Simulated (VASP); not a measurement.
# Mg62InO64 (a cell with a defect) in VASP: single point with PBE

Aim: the single point of Mg62InO64 (a cell with a defect) with PBE.

All numbers are computed with VASP 6.6.1; they aren't measurements. Logs are shortened: lines on timing, memory, paths and dates and some standing lists are left out, and cuts for length are marked.

### Step 1. The cell of the first run

The cell holds a defect, 127 atoms: a = 12.033 Å, b = 12.033 Å, c = 12.033 Å, α = 60.00°, β = 60.00°, γ = 60.00°.

### Step 2. Single point, PBE

Input file INCAR:

```
SYSTEM = Mg62InO64
PREC     = Accurate       ! precision mode
ENCUT    = 520            ! plane-wave cutoff, eV
EDIFF    = 1E-6           ! SCF threshold, eV
ISMEAR   = -1             ! smearing method
SIGMA    = 0.01           ! smearing width, eV
LREAL    = Auto         
LASPH    = .True.         ! aspherical terms in the spheres
NELM     = 120            ! most SCF steps
ALGO     = Normal         ! electronic algorithm
ISIF     = 2              ! what is computed and relaxed
LWAVE    = .False.        ! write WAVECAR
LCHARG   = .False.        ! write CHGCAR
GGA      = PE             ! functional
NELECT   = 522.0        
NBANDS   = 330            ! bands
GGA_COMPAT= .False.
```

Input file KPOINTS:

```
Automatic mesh
0
Gamma
  1 1 1
  0.25 0.25 0.25
```

Input file POSCAR:

```
Mg62InO64
1.0
    0.0000000000      8.5087624600      8.5087624600
    8.5087624600      0.0000000000      8.5087624600
    8.5087624600      8.5087624600      0.0000000000
Mg O In
62 64 1
Direct
   -0.0001546200      0.0000077600      0.0001518400
   -0.0021273500      0.0018074300      0.2505383700
   -0.0038203900      0.0043372700      0.4998121200
    0.0000125200      0.0001492000      0.7497305900
   -0.0021127300      0.2503802000      0.0019592400
   -0.0030702000      0.2519866800      0.2521491000
[... 119 lines left out ...]
    0.8759123300      0.8744411400      0.8745969400
    0.3724137200      0.5023500100      0.5027196100
```

Potentials or basis: VASP PAW PBE potentials, release 64 (Mg, O, In_d).

Command:

```sh
$ cat potpaw_PBE.64/Mg/POTCAR potpaw_PBE.64/O/POTCAR potpaw_PBE.64/In_d/POTCAR > POTCAR
$ mpirun -np 1 vasp_std > vasp.out
```

OUTCAR:

```text
SYSTEM = Mg62InO64
   PREC = Accurate
   ENCUT = 520
   EDIFF = 1E-6
   ISMEAR = -1
   LREAL = Auto
   LASPH = .True.
   NELM = 120
   ISIF = 2
   GGA = PE
   NELECT = 522.0

 ion  position               nearest neighbor table
   1  1.000  0.000  0.000-  66 2.09  75 2.09 114 2.12 123 2.12 111 2.14  78 2.14   8 3.00  14 3.00
                            47 3.01   4 3.01  13 3.01  51 3.01  48 3.01  17 3.01   5 3.01   2 3.01
   2  0.998  0.002  0.251-  76 2.11 111 2.12 124 2.12  63 2.12 112 2.13  75 2.15  29 2.96  49 2.98
                             5 2.99  52 3.00  48 3.00   3 3.00   1 3.01   6 3.01  18 3.02  17 3.03
   3  0.996  0.004  0.500- 113 2.09 112 2.11  76 2.13 125 2.13  64 2.13  77 2.15  30 2.91  49 2.97
                            50 2.97   6 2.98   7 3.00   2 3.00   4 3.01  16 3.04  18 3.04  19 3.05
   4  0.000  0.000  0.750-  77 2.10 113 2.11  65 2.11  78 2.13 126 2.13 114 2.13  54 2.99   8 2.99
                            50 3.00  20 3.00  19 3.01   3 3.01   7 3.01  31 3.01  16 3.01  47 3.01
   5  0.998  0.250  0.002-  70 2.11 118 2.12 111 2.12  63 2.12 115 2.13  66 2.15  24 2.96  55 2.98
                             2 2.99  52 3.00  51 3.00   9 3.00   1 3.01   6 3.01  21 3.02  17 3.03
   6  0.997  0.252  0.252- 116 2.11 115 2.12 112 2.12  67 2.13  64 2.13  63 2.14   9 2.98   3 2.98
                            52 3.00  10 3.01   7 3.01   2 3.01   5 3.01  18 3.02  21 3.02  22 3.03
   7  0.998  0.252  0.502- 117 2.10  64 2.13 113 2.14  65 2.14 116 2.14  68 2.14  54 2.98   8 2.98
                             3 3.00  19 3.00  10 3.00   4 3.01   6 3.01  22 3.01  11 3.03  57 3.03
   8  0.998  0.249  0.751-  69 2.02 114 2.12 117 2.12  65 2.13 118 2.13  66 2.15  24 2.94  54 2.97
                             7 2.98  58 2.98   4 2.99  12 3.00  51 3.00   1 3.00  23 3.00  11 3.02
   9  0.996  0.500  0.005- 119 2.09 115 2.11  70 2.13 122 2.13  67 2.13  74 2.15  27 2.91  55 2.97
                            59 2.97   6 2.98  10 3.00   5 3.00  13 3.01  16 3.04  21 3.04  25 3.05
  10  0.998  0.501  0.252- 120 2.10  67 2.13 119 2.14  71 2.14 116 2.14  68 2.14  60 2.98  14 2.98
                             9 3.00  25 3.00   7 3.00  13 3.01   6 3.01  22 3.01  11 3.03  57 3.03
  11  0.007  0.500  0.500-  68 2.11 121 2.11  69 2.11  72 2.11 117 2.19 120 2.19  23 2.92  12 2.92
                            26 2.92  15 2.92   8 3.02  14 3.02   7 3.03  10 3.03  58 3.03  61 3.03
[... 149 lines left out ...]
 110  0.627  0.873  0.874-  43 2.12  35 2.12  59 2.12  50 2.12  62 2.14  32 2.15
[... 14 lines left out ...]
 125  0.878  0.872  0.624-  16 2.11  49 2.12  62 2.13   3 2.13  50 2.14  15 2.18
 126  0.876  0.874  0.875-  59 2.12  50 2.12  13 2.13   4 2.13  16 2.13  47 2.14
 127  0.372  0.502  0.503-  85 1.92  88 1.92  73 2.48  89 2.48  84 2.57 100 2.57  27 2.74  30 2.74
                            38 2.78  41 2.78  24 3.46  39 3.46  29 3.46  44 3.46

  LATTYP: Found a face centered cubic cell.
 ALAT       =    17.0175249200

  Lattice vectors:

 A1 = (   0.0000000000,   8.5087624600,   8.5087624600)
 A2 = (   8.5087624600,   0.0000000000,   8.5087624600)
 A3 = (   8.5087624600,   8.5087624600,   0.0000000000)

Analysis of symmetry for initial positions (statically):
=====================================================================
 Subroutine PRICEL returns:
 Original cell was already a primitive cell.

 Routine SETGRP: Setting up the symmetry group for a
 face centered cubic supercell.

 Subroutine GETGRP returns: Found  2 space group operations
 (whereof  1 operations were pure point group operations)
 out of a pool of 48 trial point group operations.

The static configuration has the point symmetry C_1 .
 The point group associated with its full space group is C_1h.

Analysis of symmetry for dynamics (positions and initial velocities):
=====================================================================
 Subroutine PRICEL returns:
 Original cell was already a primitive cell.

 Routine SETGRP: Setting up the symmetry group for a
 face centered cubic supercell.

 Subroutine GETGRP returns: Found  2 space group operations
 (whereof  1 operations were pure point group operations)
 out of a pool of 48 trial point group operations.

The dynamic configuration has the point symmetry C_1 .
 The point group associated with its full space group is C_1h.

 Subroutine INISYM returns: Found  2 space group operations
 (whereof  1 operations are pure point group operations),
 and found     1 'primitive' translations

----------------------------------------------------------------------------------------

                                     Primitive cell

  volume of cell :    1232.0524

  direct lattice vectors                    reciprocal lattice vectors
     0.000000000  8.508762460  8.508762460    -0.058762952  0.058762952  0.058762952
     8.508762460  0.000000000  8.508762460     0.058762952 -0.058762952  0.058762952
     8.508762460  8.508762460  0.000000000     0.058762952  0.058762952 -0.058762952

  length of vectors
    12.033207270 12.033207270 12.033207270     0.101780418  0.101780418  0.101780418

  position of ions in fractional coordinates (direct lattice)
     0.999845380  0.000007760  0.000151840
     0.997872650  0.001807430  0.250538370
     0.996179610  0.004337270  0.499812120
     0.000012520  0.000149200  0.749730590
     0.997887270  0.250380200  0.001959240
     0.996929800  0.251986680  0.252149100
[... 119 lines left out ...]
     0.875912330  0.874441140  0.874596940
     0.372413720  0.502350010  0.502719610

  ion indices of the primitive-cell ions
   primitive index   ion index
                 1           1
                 2           2
                 3           3
                 4           4
                 5           5
                 6           6
[... 22 lines left out ...]
                29          29
                30          30
   k-points           NKPTS =      3   k-points in BZ     NKDIM =      3   number of bands    NBANDS=    330
   number of dos      NEDOS =    301   number of ions     NIONS =    127
   total plane-waves  NPLWV = 729000
   dimension x,y,z NGX =    90 NGY =   90 NGZ =   90
   dimension x,y,z NGXF=   180 NGYF=  180 NGZF=  180
   ions per type =              62  64   1
   NGX,Y,Z   is equivalent  to a cutoff of  12.43, 12.43, 12.43 a.u.
   NGXF,Y,Z  is equivalent  to a cutoff of  24.87, 24.87, 24.87 a.u.
 SYSTEM =  Mg62InO64
   PREC   = accura    normal or accurate (medium, high low for compatibility)
   ISTART =      0    job   : 0-new  1-cont  2-samecut
   ICHARG =      2    charge: 1-file 2-atom 10-const
   ISPIN  =      1    spin polarized calculation?
   LNONCOLLINEAR =      F non collinear calculations
   LSORBIT =      F    spin-orbit coupling
   LASPH  =      T    aspherical Exc in radial PAW
   ENCUT  =  520.0 eV  38.22 Ry    6.18 a.u.  22.37 22.37 22.37*2*pi/ulx,y,z
   NELM   =    120;   NELMIN=  2; NELMDL= -5     # of ELM steps
   EDIFF  = 0.1E-05   stopping-criterion for ELM
   LREAL  =      T    real-space projection
   EDIFFG = 0.1E-04   stopping-criterion for IOM
   NSW    =      0    number of steps for IOM
   IBRION =     -1    ionic relax: 0-MD 1-quasi-New 2-CG
   NFREE  =      0    steps in history (QN), initial steepest desc. (CG)
   ISIF   =      2    stress and relaxation
   ISYM   =      2    0-nonsym 1-usesym 2-fastsym
   POTIM  = 0.5000    time-step for ionic-motion
   TEBEG  =    0.0;   TEEND  =   0.0 temperature during run
   PSTRESS=    0.0 pullay stress
   NELECT =     522.0000    total number of electrons
   NUPDOWN=      -1.0000    fix difference up-down
   EMIN   =  10.00;   EMAX   =-10.00  energy-range for DOS
   EFERMI =   0.00;   METHOD = LEGACY
   ISMEAR =    -1;   SIGMA  =   0.01  broadening in eV -4-tet -1-fermi 0-gaus
   EFERMI_NEDOS =   21; number of points for ismear=-14 and -15
   IALGO  =     38    algorithm
   IMIX   =      4    mixing-type and parameters
     AMIX     =   0.40;   BMIX     =  1.00
     AMIX_MAG =   1.60;   BMIX_MAG =  1.00
  volume/ion in A,a.u.               =       9.70        65.47
  Fermi-wavevector in a.u.,A,eV,Ry     =   1.229576  2.323561 20.570055  1.511856
  Thomas-Fermi vector in A             =   2.364458
   LORBIT       =      0    0 simple, 1 ext, 2 COOP (PROOUT), +10 PAW based schemes
   GGA     = PE    functional components
   LHFCALC =     F    Hartree Fock is set to
   AEXX    =    0.0000 exact exchange contribution
   IVDW    =     0    specifies the selected vdW correction
   LEPSILON=     F    determine dielectric tensor
   LRPA    =     F    only Hartree local field effects (RPA)
 non-spin polarized calculation
  energy-cutoff  :      520.00
  volume of cell :     1232.05
 maximum number of plane-waves:     33196
 NGX is ok and might be reduce to    90
   NGX = 45   NGY = 45   NGZ = 45

 number of electron     521.9999926 magnetization

 Free energy of the ion-electron system (eV)
  ---------------------------------------------------
  ext. energy  EPLUGINS =         0.00000000
  ---------------------------------------------------
  free energy    TOTEN  =      -747.05158474 eV

  energy without entropy =     -747.05158474  energy(sigma->0) =     -747.05158474

 E-fermi :   3.3997     XC(G=0): -10.9371

 val. band max:        3.1378630622   @ k =   0.0000   0.0000  -0.2500
 cond. band min:       7.1600297401   @ k =   0.2500   0.2500   0.2500
 fundamental gap:      4.0221666779
 Fermi energy:         3.3997355886

 k-point     1 :       0.2500    0.2500    0.2500
  band No.  band energies     occupation
      1     -14.9236      2.00000
      2     -14.1504      2.00000
      3     -14.0418      2.00000
      4     -13.7723      2.00000
      5     -13.6241      2.00000
      6     -13.6217      2.00000
[... 265 lines left out ...]
    272      10.3289      0.00000
    273      10.3564      0.00000

 k-point     2 :       0.0000    0.0000   -0.2500
  band No.  band energies     occupation
      1     -14.9224      2.00000
      2     -14.1739      2.00000
      3     -14.0210      2.00000
      4     -13.7604      2.00000
      5     -13.6131      2.00000
      6     -13.6110      2.00000
[... 265 lines left out ...]
    272      10.3019      0.00000
    273      10.3414      0.00000

 k-point     3 :       0.0000    0.2500    0.0000
  band No.  band energies     occupation
      1     -14.9224      2.00000
      2     -14.1739      2.00000
      3     -14.0209      2.00000
      4     -13.7605      2.00000
      5     -13.6130      2.00000
      6     -13.6111      2.00000
[... 265 lines left out ...]
    272      10.3019      0.00000
    273      10.3414      0.00000
 [bands above 273 left out]

------------------------ aborting loop because EDIFF is reached ----------------------------------------

  FORCE on cell =-STRESS in cart. coord.  units (eV):
  Direction    XX          YY          ZZ          XY          YZ          ZX
  --------------------------------------------------------------------------------------
  -------------------------------------------------------------------------------------
  Total        8.1982272     14.0152855     14.0152855      0.0019166     -9.9315739     -0.0019165
  in kB       10.6610833     18.2256631     18.2256631      0.0024923    -12.9151504     -0.0024923
  external PRESSURE =      15.7041365 kB  Pullay stress =       0.0000000 kB

 VOLUME and BASIS-vectors are now :
 -----------------------------------------------------------------------------
  energy-cutoff  :      520.00
  volume of cell :     1232.05
      direct lattice vectors                 reciprocal lattice vectors
     0.000000000  8.508762460  8.508762460    -0.058762952  0.058762952  0.058762952
     8.508762460  0.000000000  8.508762460     0.058762952 -0.058762952  0.058762952
     8.508762460  8.508762460  0.000000000     0.058762952  0.058762952 -0.058762952

 POSITION                                       TOTAL-FORCE (eV/Angst)
 -----------------------------------------------------------------------------------
      0.00136      8.50874      8.50751        -0.003228      0.003940      0.002565
      2.14715     10.62243      8.50604        -0.000712      0.005870     -0.004203
      4.28969     12.72904      8.51316        -0.011530      0.012222      0.000889
      6.38055      6.37939      0.00138        -0.008046     -0.000306      0.000306
      2.14710      8.50746     10.62121        -0.001477     -0.002254      0.001641
      4.28957     10.62812     10.62673        -0.001211      0.003731      0.000557
[... 119 lines left out ...]
     14.88215     14.89467     14.89334        -0.005103     -0.001277     -0.000913
      8.55190      7.44630      7.44316        -0.040304     -0.022604      0.022604
 -----------------------------------------------------------------------------------
    total drift:                                0.014880     -2.532254     -2.515306

  FREE ENERGIE OF THE ION-ELECTRON SYSTEM (eV)
  ---------------------------------------------------
  free  energy   TOTEN  =      -747.0515847379 eV

  energy  without entropy=     -747.0515847379  energy(sigma->0) =     -747.05158474
```

Run time: 80 min. Hardware: 1 thread of Intel Xeon 8259CL, shared host; peak memory 1.9 GiB.

What came out:

```yaml
Free_energy: -747.0516 eV
Largest_force: 0.078 eV/Å
```

Forces on the atoms (eV/Å):
```
Mg  -0.003  0.004  0.003
Mg  -0.001  0.006 -0.004
Mg  -0.012  0.012  0.001
Mg  -0.008  0.000  0.000
Mg  -0.001 -0.002  0.002
Mg  -0.001  0.004  0.001
Mg  -0.004 -0.003  0.003
Mg   0.000  0.003  0.004
Mg  -0.005 -0.001  0.015
Mg   0.001  0.001 -0.001
Mg   0.001  0.000  0.008
Mg   0.003 -0.007  0.004
Mg  -0.009  0.003 -0.003
Mg   0.000  0.010  0.000
Mg  -0.003  0.002 -0.003
Mg  -0.006  0.008  0.006
Mg   0.001 -0.005 -0.008
Mg   0.008  0.007 -0.007
Mg  -0.012 -0.001 -0.012
Mg   0.001 -0.002  0.002
Mg   0.010 -0.002  0.002
Mg  -0.001 -0.001 -0.004
Mg  -0.003 -0.006 -0.005
Mg   0.002 -0.006 -0.014
Mg  -0.005 -0.015  0.001
Mg   0.004 -0.008 -0.002
Mg  -0.007 -0.010  0.010
Mg   0.000  0.006 -0.004
Mg   0.003  0.006 -0.001
Mg  -0.022  0.009 -0.009
Mg  -0.006 -0.006 -0.008
Mg   0.001  0.008  0.005
Mg  -0.001  0.004 -0.006
Mg   0.001 -0.001  0.004
Mg  -0.009  0.001 -0.001
Mg  -0.001 -0.002  0.002
Mg   0.002  0.008  0.003
Mg  -0.003  0.005 -0.005
Mg   0.002  0.014  0.006
Mg   0.007  0.001  0.002
Mg   0.010 -0.008  0.008
Mg   0.003 -0.004  0.007
Mg  -0.006  0.004 -0.004
Mg   0.003  0.001 -0.006
Mg  -0.003  0.003 -0.002
Mg  -0.001  0.002  0.000
Mg  -0.003 -0.003 -0.004
Mg   0.006  0.003 -0.003
Mg   0.001 -0.004  0.001
Mg   0.001 -0.002  0.002
Mg   0.005 -0.001  0.001
Mg   0.002 -0.003 -0.008
Mg  -0.003  0.005  0.006
Mg   0.000 -0.004 -0.003
Mg   0.007 -0.002 -0.001
Mg   0.004  0.002  0.008
Mg   0.001 -0.008  0.000
Mg   0.004 -0.006  0.006
Mg   0.000  0.004 -0.006
Mg   0.000  0.000 -0.010
Mg  -0.001  0.003 -0.003
Mg  -0.001  0.000 -0.002
O   -0.002 -0.001 -0.001
O   -0.004 -0.002  0.002
O    0.008  0.003 -0.002
O   -0.002 -0.003 -0.002
O   -0.004  0.002 -0.002
O   -0.006 -0.004 -0.005
O   -0.001  0.002  0.003
O   -0.003  0.004 -0.010
O    0.008 -0.002  0.002
O    0.000  0.000 -0.001
O    0.047 -0.005 -0.016
O    0.011  0.003 -0.003
O   -0.001 -0.004 -0.002
O   -0.003 -0.013  0.008
O    0.018 -0.004  0.004
O   -0.005  0.001  0.001
O   -0.002  0.001  0.001
O    0.005  0.000  0.001
O    0.004  0.002  0.002
O   -0.002 -0.003  0.003
O    0.003 -0.001  0.000
O   -0.030  0.008 -0.003
O    0.016  0.043 -0.043
O   -0.003  0.010 -0.004
O    0.004 -0.003  0.006
O    0.016 -0.054  0.054
O    0.047  0.016  0.005
O   -0.002  0.003  0.003
O   -0.002  0.007 -0.007
O   -0.003 -0.008  0.013
O    0.000  0.004  0.005
O    0.000 -0.001  0.000
O    0.004  0.000  0.000
O   -0.003 -0.003  0.003
O    0.004 -0.002 -0.002
O   -0.002  0.002  0.003
O   -0.008  0.003 -0.003
O   -0.030  0.003 -0.008
O   -0.001 -0.003 -0.002
O   -0.007  0.001 -0.001
O    0.004 -0.006  0.003
O    0.000  0.001  0.000
O    0.007  0.004  0.004
O    0.005 -0.001  0.001
O   -0.001  0.002  0.004
O   -0.006 -0.001  0.003
O    0.006  0.001 -0.001
O    0.000  0.000  0.001
O    0.004  0.000  0.000
O    0.005 -0.001  0.000
O    0.008  0.002 -0.003
O    0.000  0.001 -0.001
O    0.003  0.000  0.001
O   -0.006  0.005  0.004
O    0.001  0.001 -0.001
O   -0.007  0.001 -0.001
O    0.008 -0.002  0.002
O   -0.001  0.001 -0.001
O    0.007 -0.004 -0.004
O   -0.002 -0.003 -0.003
O   -0.001 -0.001  0.001
O   -0.006 -0.003  0.001
O    0.000 -0.005 -0.004
O   -0.005 -0.001 -0.001
In  -0.040 -0.023  0.023
```

Caveat: the cell carries a net charge on a neutralising background, which shifts energy and pressure; the cell is charged against a uniform background, so pressure and absolute levels hang on convention; spin-orbit coupling is left out, which moves the levels of the heavy elements.
